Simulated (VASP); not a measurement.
# WS2 in VASP: further runs

WS2 is run at these levels: PBEsol; tasks: single point.

All numbers are computed with VASP 6.6.1; they aren't measurements. Logs are shortened: lines on timing, memory, paths and dates and some standing lists are left out, and cuts for length are marked.

### 1 The cell of the first run

The cell holds a slab with vacuum, 3 atoms: a = 3.186 Å, b = 3.081 Å, c = 16.951 Å, α = 90.00°, β = 90.00°, γ = 116.74°.

### 2 Single point, PBEsol (strain +0.0750 x Voigt [0, 0, 0, 0, 0, 1])

The input, INCAR:

```
ALGO = Normal
EDIFF = 1E-6
ENCUT = 520
GGA = PS
ISIF = 2
ISMEAR = 0
LASPH = True
LCHARG = False
LREAL = False
LWAVE = False
NBANDS = 20
NELM = 60
PREC = Accurate
SIGMA = 0.05
```

The input, KPOINTS:

```
k-points
0
Gamma
  12 12 2
```

The input, POSCAR:

```
WS2
1.0
    3.1835163552      0.1193818633      0.0000000000
   -1.4883704512      2.6973151053      0.0000000000
    0.0000000000      0.0000000000     16.9505778900
W S
1 2
Direct
    0.3333333333      0.6666666667      0.0000000000
    0.6666666667      0.3333333333      0.9079994900
    0.6666666667      0.3333333333      0.0920005100
```

Potentials or basis: VASP PAW PBE potentials, release 64 (W_sv, S).

Started as:

```
$ cat potpaw_PBE.64/W_sv/POTCAR potpaw_PBE.64/S/POTCAR > POTCAR
$ mpirun -np 1 vasp_std > vasp.out
```

OUTCAR:

```text
EDIFF = 1E-6
   ENCUT = 520
   GGA = PS
   ISIF = 2
   ISMEAR = 0
   LASPH = True
   LREAL = False
   NELM = 60
   PREC = Accurate

 ion  position               nearest neighbor table
   1  0.333  0.667  0.000-   2 2.37   3 2.37   2 2.41   3 2.41   2 2.46   3 2.46
   2  0.667  0.333  0.908-   1 2.37   1 2.41   1 2.46
   3  0.667  0.333  0.092-   1 2.37   1 2.41   1 2.46

  Warning from LATTYP: Monoclinic adjustment (A1->A3, A2->A1, A3->A2)!
  LATTYP: Found a simple monoclinic cell.
 ALAT       =     3.0807069606
 B/A-ratio  =     5.5021714518
 C/A-ratio  =     1.0340983480
 COS(beta)  =    -0.4499768365

  Lattice vectors:

 A1 = (  -1.4883704512,   2.6973151053,   0.0000000000)
 A2 = (   0.0000000000,   0.0000000000,  16.9505778900)
 A3 = (   3.1835163552,   0.1193818633,   0.0000000000)

Analysis of symmetry for initial positions (statically):
=====================================================================
 Subroutine PRICEL returns:
 Original cell was already a primitive cell.

 Routine SETGRP: Setting up the symmetry group for a
 simple monoclinic supercell.

 Subroutine GETGRP returns: Found  2 space group operations
 (whereof  2 operations were pure point group operations)
 out of a pool of  4 trial point group operations.

The static configuration has the point symmetry C_1h.

Analysis of symmetry for dynamics (positions and initial velocities):
=====================================================================
 Subroutine PRICEL returns:
 Original cell was already a primitive cell.

 Routine SETGRP: Setting up the symmetry group for a
 simple monoclinic supercell.

 Subroutine GETGRP returns: Found  2 space group operations
 (whereof  2 operations were pure point group operations)
 out of a pool of  4 trial point group operations.

The dynamic configuration has the point symmetry C_1h.

 Subroutine INISYM returns: Found  2 space group operations
 (whereof  2 operations are pure point group operations),
 and found     1 'primitive' translations

----------------------------------------------------------------------------------------

                                     Primitive cell

  volume of cell :     148.5656

  direct lattice vectors                    reciprocal lattice vectors
     3.183516355  0.119381863  0.000000000     0.307749984  0.169815525  0.000000000
    -1.488370451  2.697315105  0.000000000    -0.013620866  0.363223082  0.000000000
     0.000000000  0.000000000 16.950577890     0.000000000  0.000000000  0.058995039

  length of vectors
     3.185753979  3.080706961 16.950577890     0.351493051  0.363478384  0.058995039

  position of ions in fractional coordinates (direct lattice)
     0.333333333  0.666666667  0.000000000
     0.666666667  0.333333333  0.907999490
     0.666666667  0.333333333  0.092000510

  ion indices of the primitive-cell ions
   primitive index   ion index
                 1           1
                 2           2
                 3           3

----------------------------------------------------------------------------------------

 KPOINTS: k-points

Automatic generation of k-mesh.
 Grid dimensions read from file:
 generate k-points for:   12   12    2

 Generating k-lattice:

  Cartesian coordinates                     Fractional coordinates (reciprocal lattice)
     0.025645832  0.014151294  0.000000000     0.083333333 -0.000000000  0.000000000
    -0.001135072  0.030268590  0.000000000     0.000000000  0.083333333  0.000000000
     0.000000000  0.000000000  0.029497519     0.000000000  0.000000000  0.500000000

  Length of vectors
     0.029291088  0.030289865  0.029497519

  Shift w.r.t. Gamma in fractional coordinates (k-lattice)
     0.000000000  0.000000000  0.000000000

 Subroutine IBZKPT returns following result:
 ===========================================

 Found    148 irreducible k-points:

 Following reciprocal coordinates:
            Coordinates               Weight
  0.000000  0.000000  0.000000      1.000000
  0.083333  0.000000  0.000000      2.000000
  0.166667  0.000000  0.000000      2.000000
  0.250000  0.000000  0.000000      2.000000
  0.333333  0.000000  0.000000      2.000000
  0.416667 -0.000000  0.000000      2.000000
[... 16 lines left out ...]
  0.250000  0.166667  0.000000      2.000000
  0.333333  0.166667  0.000000      2.000000
 [... further k-points ...]
   k-points           NKPTS =    148   k-points in BZ     NKDIM =    148   number of bands    NBANDS=     20
   number of dos      NEDOS =    301   number of ions     NIONS =      3
   total plane-waves  NPLWV =  72576
   dimension x,y,z NGX =    24 NGY =   24 NGZ =  126
   dimension x,y,z NGXF=    48 NGYF=   48 NGZF=  252
   ions per type =               1   2
   NGX,Y,Z   is equivalent  to a cutoff of  12.52, 12.95, 12.36 a.u.
   NGXF,Y,Z  is equivalent  to a cutoff of  25.05, 25.90, 24.72 a.u.
 SYSTEM =  unknown system
   PREC   = accura    normal or accurate (medium, high low for compatibility)
   ISTART =      0    job   : 0-new  1-cont  2-samecut
   ICHARG =      2    charge: 1-file 2-atom 10-const
   ISPIN  =      1    spin polarized calculation?
   LNONCOLLINEAR =      F non collinear calculations
   LSORBIT =      F    spin-orbit coupling
   LASPH  =      T    aspherical Exc in radial PAW
   ENCUT  =  520.0 eV  38.22 Ry    6.18 a.u.   5.92  5.73 31.52*2*pi/ulx,y,z
   NELM   =     60;   NELMIN=  2; NELMDL= -5     # of ELM steps
   EDIFF  = 0.1E-05   stopping-criterion for ELM
   LREAL  =      F    real-space projection
   EDIFFG = 0.1E-04   stopping-criterion for IOM
   NSW    =      0    number of steps for IOM
   IBRION =     -1    ionic relax: 0-MD 1-quasi-New 2-CG
   NFREE  =      0    steps in history (QN), initial steepest desc. (CG)
   ISIF   =      2    stress and relaxation
   ISYM   =      2    0-nonsym 1-usesym 2-fastsym
   POTIM  = 0.5000    time-step for ionic-motion
   TEBEG  =    0.0;   TEEND  =   0.0 temperature during run
   PSTRESS=    0.0 pullay stress
   NELECT =      26.0000    total number of electrons
   NUPDOWN=      -1.0000    fix difference up-down
   EMIN   =  10.00;   EMAX   =-10.00  energy-range for DOS
   EFERMI =   0.00;   METHOD = LEGACY
   ISMEAR =     0;   SIGMA  =   0.05  broadening in eV -4-tet -1-fermi 0-gaus
   EFERMI_NEDOS =   21; number of points for ismear=-14 and -15
   IALGO  =     38    algorithm
   IMIX   =      4    mixing-type and parameters
     AMIX     =   0.40;   BMIX     =  1.00
     AMIX_MAG =   1.60;   BMIX_MAG =  1.00
  volume/ion in A,a.u.               =      49.52       334.19
  Fermi-wavevector in a.u.,A,eV,Ry     =   0.915714  1.730449 11.408924  0.838532
  Thomas-Fermi vector in A             =   2.040487
   LORBIT       =      0    0 simple, 1 ext, 2 COOP (PROOUT), +10 PAW based schemes
   GGA     = PS    functional components
   LHFCALC =     F    Hartree Fock is set to
   AEXX    =    0.0000 exact exchange contribution
   IVDW    =     0    specifies the selected vdW correction
   LEPSILON=     F    determine dielectric tensor
   LRPA    =     F    only Hartree local field effects (RPA)
 non-spin polarized calculation
 Gauss-broadening in eV      SIGMA  =   0.05
  energy-cutoff  :      520.00
  volume of cell :      148.57
 maximum number of plane-waves:      4056
   NGX = 11   NGY = 11   NGZ = 63

 number of electron      25.9999998 magnetization

 Free energy of the ion-electron system (eV)
  ---------------------------------------------------
  ext. energy  EPLUGINS =         0.00000000
  ---------------------------------------------------
  free energy    TOTEN  =       -25.14407175 eV

  energy without entropy =      -25.14407175  energy(sigma->0) =      -25.14407175

 E-fermi :  -0.8453     XC(G=0):  -4.5532

 val. band max:       -1.2517882275   @ k =   0.3333   0.3333   0.5000
 cond. band min:       0.5225724461   @ k =   0.3333   0.3333   0.0000
 fundamental gap:      1.7743606736
 Fermi energy:        -0.8453345998

 k-point     1 :       0.0000    0.0000    0.0000
  band No.  band energies     occupation
      1     -75.2022      2.00000
      2     -39.4599      2.00000
      3     -39.3545      2.00000
      4     -39.2276      2.00000
      5     -16.0316      2.00000
      6     -14.3566      2.00000
[... 12 lines left out ...]
     19       4.3128      0.00000
     20       4.3296      0.00000

 k-point     2 :       0.0833    0.0000    0.0000
  band No.  band energies     occupation
      1     -75.2013      2.00000
      2     -39.4563      2.00000
      3     -39.3739      2.00000
      4     -39.2326      2.00000
      5     -15.9247      2.00000
      6     -14.3215      2.00000
[... 12 lines left out ...]
     19       4.4570      0.00000
     20       4.6266      0.00000

 k-point     3 :       0.1667    0.0000    0.0000
  band No.  band energies     occupation
      1     -75.1988      2.00000
      2     -39.4466      2.00000
      3     -39.4276      2.00000
      4     -39.2450      2.00000
      5     -15.6203      2.00000
      6     -14.2225      2.00000
[... 12 lines left out ...]
     19       4.8265      0.00000
     20       5.5276      0.00000

 k-point     4 :       0.2500    0.0000    0.0000
  band No.  band energies     occupation
      1     -75.1954      2.00000
      2     -39.5015      2.00000
      3     -39.4333      2.00000
      4     -39.2606      2.00000
      5     -15.1680      2.00000
      6     -14.0790      2.00000
[... 429 lines left out ...]
 k-point    23 :       0.2500    0.1667    0.0000
  band No.  band energies     occupation
      1     -75.1898      2.00000
      2     -39.5562      2.00000
      3     -39.4129      2.00000
      4     -39.3429      2.00000
      5     -14.4426      2.00000
      6     -13.8220      2.00000
[... 12 lines left out ...]
     19       6.3853      0.00000
     20       6.4640      0.00000

 k-point    24 :       0.3333    0.1667    0.0000
  band No.  band energies     occupation
      1     -75.1874      2.00000
      2     -39.5999      2.00000
      3     -39.4037      2.00000
      4     -39.3600      2.00000
      5     -14.0427      2.00000
      6     -13.6932      2.00000
[... 12 lines left out ...]
     19       6.9962      0.00000
     20       7.1795      0.00000

 [... further k-points ...]

------------------------ aborting loop because EDIFF is reached ----------------------------------------

  FORCE on cell =-STRESS in cart. coord.  units (eV):
  Direction    XX          YY          ZZ          XY          YZ          ZX
  --------------------------------------------------------------------------------------
  -------------------------------------------------------------------------------------
  Total       -1.0122566     -0.8299955     -0.3146114     -2.4664893      0.0000000      0.0000000
  in kB      -10.9164910     -8.9509299     -3.3928678    -26.5993886      0.0000000      0.0000000
  external PRESSURE =      -7.7534296 kB  Pullay stress =       0.0000000 kB

 VOLUME and BASIS-vectors are now :
 -----------------------------------------------------------------------------
  energy-cutoff  :      520.00
  volume of cell :      148.57
      direct lattice vectors                 reciprocal lattice vectors
     3.183516355  0.119381863  0.000000000     0.307749984  0.169815525  0.000000000
    -1.488370451  2.697315105  0.000000000    -0.013620866  0.363223082  0.000000000
     0.000000000  0.000000000 16.950577890     0.000000000  0.000000000  0.058995039

 POSITION                                       TOTAL-FORCE (eV/Angst)
 -----------------------------------------------------------------------------------
      0.06893      1.83800      0.00000        -0.514677      0.084953      0.000000
      1.62622      0.97869     15.39112         0.257339     -0.042476      0.091976
      1.62622      0.97869      1.55946         0.257339     -0.042476     -0.091976
 -----------------------------------------------------------------------------------
    total drift:                                0.000018      0.000003      0.000000

  FREE ENERGIE OF THE ION-ELECTRON SYSTEM (eV)
  ---------------------------------------------------
  free  energy   TOTEN  =       -25.1440717520 eV

  energy  without entropy=      -25.1440717520  energy(sigma->0) =      -25.14407175
```

It took 14 min on 1 thread of AMD EPYC (Zen 3), shared host; peak memory 0.51 GiB.

Results:

* Free energy: -25.1441 eV
* Largest force: 0.522 eV/Å
* Band gap on the k mesh: 1.77 eV

Forces in eV/Å, atoms in the order of the input:
```
W   -0.515  0.085  0.000
S    0.257 -0.042  0.092
S    0.257 -0.042 -0.092
```

Caveat: the cell differs from its parent crystal (strain +0.0750 x Voigt [0, 0, 0, 0, 0, 1]); there is no dipole correction, which matters where the two faces differ; the PAW data sets were made with another functional, which shifts forces and pressure a little; spin-orbit coupling is left out, which moves the levels of the heavy elements.

### 3 Single point, PBEsol (strain +0.0875 x Voigt [0, 0, 0, 0, 0, 1])

The input, INCAR:

```
SYSTEM = WS2
PREC = Accurate ; ENCUT = 520
EDIFF = 1E-6 ; ISMEAR = 0
SIGMA = 0.05 ; LREAL = .FALSE.
LASPH = .TRUE. ; NELM = 80
ALGO = Normal ; ISIF = 2
LWAVE = .FALSE. ; LCHARG = .TRUE.
GGA = PS ; LELF = .TRUE.
LVHAR = .TRUE. ; NBANDS = 20
```

The input, KPOINTS:

```
Automatic mesh
0
G
  12 12 2
  0 0 0
```

The input, POSCAR:

```
WS2
1.0
    3.1835163552      0.1392788405      0.0000000000
   -1.4711391635      2.6873666167      0.0000000000
    0.0000000000      0.0000000000     16.9505778900
W S
1 2
Direct
    0.3333333333      0.6666666667      0.0000000000
    0.6666666667      0.3333333333      0.9079994900
    0.6666666667      0.3333333333      0.0920005100
```

Potentials or basis: VASP PAW PBE potentials, release 64 (W_sv, S).

Started as:

```
$ cat potpaw_PBE.64/W_sv/POTCAR potpaw_PBE.64/S/POTCAR > POTCAR
$ mpirun -np 1 vasp_std > vasp.out
```

OUTCAR:

```text
SYSTEM = WS2
   PREC = Accurate
   ENCUT = 520
   EDIFF = 1E-6
   ISMEAR = 0
   LREAL = .FALSE.
   LASPH = .TRUE.
   NELM = 80
   ISIF = 2
   GGA = PS

 ion  position               nearest neighbor table
   1  0.333  0.667  0.000-   2 2.36   3 2.36   2 2.41   3 2.41   2 2.46   3 2.46
   2  0.667  0.333  0.908-   1 2.36   1 2.41   1 2.46
   3  0.667  0.333  0.092-   1 2.36   1 2.41   1 2.46

  Warning from LATTYP: Monoclinic adjustment (A1->A3, A2->A1, A3->A2)!
  LATTYP: Found a simple monoclinic cell.
 ALAT       =     3.0636889155
 B/A-ratio  =     5.5327346730
 C/A-ratio  =     1.0401061306
[... 740 lines left out ...]
     19       6.9934      0.00000
     20       7.1643      0.00000

 [... further k-points ...]
[... 5 lines left out ...]
  --------------------------------------------------------------------------------------
  -------------------------------------------------------------------------------------
  Total       -0.9194282     -0.6686378     -0.3011447     -2.8715768      0.0000000      0.0000000
  in kB       -9.9204449     -7.2144670     -3.2492908    -30.9837348      0.0000000      0.0000000
  external PRESSURE =      -6.7947342 kB  Pullay stress =       0.0000000 kB

 VOLUME and BASIS-vectors are now :
 -----------------------------------------------------------------------------
  energy-cutoff  :      520.00
  volume of cell :      148.49
      direct lattice vectors                 reciprocal lattice vectors
     3.183516355  0.139278841  0.000000000     0.306770913  0.167934922  0.000000000
    -1.471139163  2.687366617  0.000000000    -0.015899095  0.363407885  0.000000000
     0.000000000  0.000000000 16.950577890     0.000000000  0.000000000  0.058995039

 POSITION                                       TOTAL-FORCE (eV/Angst)
 -----------------------------------------------------------------------------------
      0.08041      1.83800      0.00000        -0.603596      0.115347      0.000000
      1.63196      0.98864     15.39112         0.301798     -0.057673      0.087620
      1.63196      0.98864      1.55946         0.301798     -0.057673     -0.087620
 -----------------------------------------------------------------------------------
    total drift:                                0.000028      0.000009      0.000000

  FREE ENERGIE OF THE ION-ELECTRON SYSTEM (eV)
  ---------------------------------------------------
  free  energy   TOTEN  =       -25.1110778147 eV

  energy  without entropy=      -25.1110778147  energy(sigma->0) =      -25.11107781
```

stdout:

```text
POSCAR found type information on POSCAR W S
 POSCAR found :  2 types and       3 ions
 scaLAPACK will be used
 -----------------------------------------------------------------------------
|                                                                             |
|                                                                             |
|     You enforced a specific xc type in the INCAR file but a different       |
|     I HOPE YOU KNOW WHAT YOU ARE DOING!                                     |
|                                                                             |
 -----------------------------------------------------------------------------

 LDA part: xc-table for (Slater+PW92), standard interpolation
 POSCAR, INCAR and KPOINTS ok, starting setup
 FFT: planning ... GRIDC
 FFT: planning ... GRID_SOFT
 FFT: planning ... GRID
 WAVECAR not read
 entering main loop
```

Run time: 12 min. Hardware: 1 thread of AMD EPYC (Zen 3), shared host; peak memory 0.51 GiB.

What came out:

```
Free energy            : -25.1111 eV
Largest force          : 0.615 eV/Å
Band gap on the k mesh : 1.77 eV
```

Forces on the atoms (eV/Å):
```
W   -0.604  0.115  0.000
S    0.302 -0.058  0.088
S    0.302 -0.058 -0.088
```

Levels at points of the mesh, in eV from the valence-band top:
```csv
k point,band 9,band 10,band 11,band 12,band 13,band 14,band 15,band 16,band 17,band 18
"(0.00, 0.00, 0.00)",-2.34,-2.21,-1.76,-1.42,-0.07,2.49,2.72,3.30,3.48,4.95
"(0.50, 0.00, 0.00)",-4.56,-2.93,-2.22,-1.15,-0.79,2.71,3.29,4.14,4.91,5.02
"(0.00, 0.50, 0.00)",-4.45,-3.48,-2.03,-1.29,-0.91,2.43,3.58,3.92,4.83,5.27
"(0.50, 0.50, 0.00)",-4.36,-3.95,-1.97,-1.77,-0.75,2.80,3.47,3.87,4.57,5.37
"(0.00, 0.00, 0.50)",-2.34,-2.21,-1.76,-1.42,-0.07,2.49,2.72,3.30,3.48,4.99
"(0.50, 0.00, 0.50)",-4.56,-2.93,-2.22,-1.15,-0.79,2.71,3.29,4.14,4.91,5.02
"(0.00, 0.50, 0.50)",-4.45,-3.48,-2.03,-1.29,-0.91,2.43,3.58,3.92,4.83,5.27
"(0.50, 0.50, 0.50)",-4.36,-3.95,-1.97,-1.77,-0.75,2.80,3.47,3.87,4.57,5.37
```

Caveat: the cell differs from its parent crystal (strain +0.0875 x Voigt [0, 0, 0, 0, 0, 1]); there is no dipole correction, which matters where the two faces differ; the PAW data sets were made with another functional, which shifts forces and pressure a little; spin-orbit coupling is left out, which moves the levels of the heavy elements.
